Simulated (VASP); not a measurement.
## Se: single point with r2SCAN

Crystal: Se.

```
Se
1.0
     5.70384    3.29312    1.49227
    -5.70384    3.29312    1.49227
     0.00000   -6.58623    1.49227
Se
6
Direct
  0.58450 0.35100 0.24650
  0.24650 0.58450 0.35100
  0.35100 0.24650 0.58450
  0.41550 0.64900 0.75350
  0.75350 0.41550 0.64900
  0.64900 0.75350 0.41550
```

```
Program             : VASP 6.6.1
Task                : single point
Functional          : r2SCAN
Potentials or basis : VASP PAW PBE potentials, release 64 (Se)
Cutoff              : 520 eV
k mesh              : 7 × 7 × 7
Occupations         : fermi-dirac, width 0.1 eV
Spin                : no spin polarisation
```

The largest force is 5.112 eV/Å.

Forces on the atoms (eV/Å):
```
Se   2.847  3.045 -2.958
Se  -4.061  0.943 -2.958
Se   1.213 -3.988 -2.958
Se  -2.847 -3.045  2.958
Se   4.061 -0.943  2.958
Se  -1.213  3.988  2.958
```

Levels at points of the mesh, in eV from the Fermi level:
```
           k point  band 15  band 16  band 17  band 18  band 19  band 20  band 21  band 22  band 23  band 24
(0.00, 0.00, 0.00)    -3.40    -3.40    -3.37    -3.37    -0.02    -0.02     1.01     1.01     1.30     1.71
```

Run time: 22 min on 2 MPI ranks on Intel(R) Xeon(R) Platinum 8175M CPU @ 2.50GHz (Skylake/Cascade Lake) (shared host), peak memory 0.49 GiB a rank.

Caveat: the cell carries a net charge on a neutralising background, which shifts energy and pressure; the cell is charged against a uniform background, so pressure and absolute levels hang on convention; the PAW data sets were made with another functional, which shifts forces and pressure a little.
